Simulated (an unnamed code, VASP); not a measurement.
Two plane-wave programs on Ni

The input INCAR:

```
SYSTEM = Ni
PREC = Accurate
ENCUT = 690
EDIFF = 1E-6
ISMEAR = -1
SIGMA = 0.05
LREAL = .False.
LASPH = .True.
NELM = 200
ALGO = Normal
ISIF = 2
LWAVE = .False.
LCHARG = .False.
ISPIN = 2
MAGMOM = 1 1
LORBIT = 11
LMAXMIX = 4
GGA = PS
NBANDS = 29
GGA_COMPAT = .False.
```

Contents of KPOINTS:

```
regular mesh
0
Gamma
  10 10 6
  0 0 0
```

File POSCAR:

```
Ni
1.0
    2.4480228978      0.0489604580      0.0000000000
   -1.1816104485      2.0955697896      0.0000000000
    0.0000000000      0.0000000000      4.0728075700
Ni
2
Direct
    0.6666666667      0.3333333333      0.7500000000
    0.3333333333      0.6666666667      0.2500000000
```

Contents of input.yaml:

```yaml
crystal:
  lattice:
    - [2.4480228978, 0.048960458, 0.0]
    - [-1.1816104485, 2.0955697896, 0.0]
    - [0.0, 0.0, 4.07280757]
  atoms:
    - { symbol: Ni, position: [0.6666666667, 0.3333333333, 0.75], spin: 1.0 }
    - { symbol: Ni, position: [0.3333333333, 0.6666666667, 0.25], spin: 1.0 }
hamiltonian:
  xc: pbesol
  pseudopotentials: { kind: paw }
magnetization:
  spin_polarized: true
kpoints:
  mp_grid: { grid: [10, 10, 6] }
  band_path:
    path:
      - [[0.0, 0.0, 0.0], [0.5, 0.0, 0.0], [0.6661329064, -0.3446273242, 0.0], [0.5, -0.5, 0.0], [0.5, -0.5, 0.5], [0.3338670936, -0.6553726758, 0.5], [0.0, -0.5, 0.5], [0.0, -0.5, 0.0], [0.3338670936, -0.6553726758, 0.0]]
      - [[0.6661329064, -0.3446273242, 0.5], [0.5, 0.0, 0.5], [0.0, 0.0, 0.5]]
      - [[0.5, 0.0, 0.0], [0.5, 0.0, 0.5]]
    npoints: 14
scf:
  occupations: { method: fermi_dirac, width: 0.05 }
  n_extra_bands: 6
output:
  forces: true
  stress: true
  eigenvalues: true
  fatbands: false
  write_density: true
  write_potential: true
  elf: true
  volumetric_format: npy
```

Alike in both runs: functional PBEsol; k mesh 10 × 10 × 6; occupations fermi-dirac, width 0.05 eV; collinear spin.

|  | VASP | unnamed code |
| --- | --- | --- |
| version | VASP 6.6.1 | unnamed code |
| potentials or method | VASP PAW PBE potentials, release 64 (Ni_sv_GW) | unnamed-code PAW |
| plane-wave cutoff (eV) | 690 | 420 |
| valence electrons in the cell | 36 | 36 |
| task | single point | band structure |

|  | VASP | unnamed code | unnamed code less VASP |
| --- | --- | --- | --- |
| gap on the k mesh at the Fermi level (eV) | none | none | - |
| pressure (GPa) | -3.9 | -2.6 | +1.28 |
| traceless stress, the component that is largest in VASP (GPa) | -4.95 | -4.95 | 0.000 |
| rms of the force components (eV/Å) | 0.045 | 0.044 | -0.0006 |
| net moment per atom (μB) | 0.67 | 0.67 | 0.000 |
| size of the moment on the site where the two differ most (μB) | 0.71 | 0.71 | +0.001 |

VASP's potentials were made for PBE, not for PBEsol. Site moments also hang on the region over which each program counts them. Atom by atom the forces differ by 0.001 eV/Å (rms over components). A gap of «none» marks a metal or a gap that the smearing closes.

How long it took:

|  | VASP | unnamed code |
| --- | --- | --- |
| wall time | not given | 12 s |
| run on | 1 core | 2 threads |
| processor | Intel Xeon Platinum 8259CL (Skylake/Cascade Lake) | Arm Neoverse V2 |
| launch command | `mpirun -np 1 vasp_std > vasp.out` | `dft run input.yaml --threads 2 --pin off --max-ram 5632MiB --backend cpu --events-out ev --progress --plain --runs-dir out` |

Each run was timed once on a host shared with other jobs, which can slow it. A time includes anything else that the run computed. The unnamed code was a development build. These times show the scale of the cost.
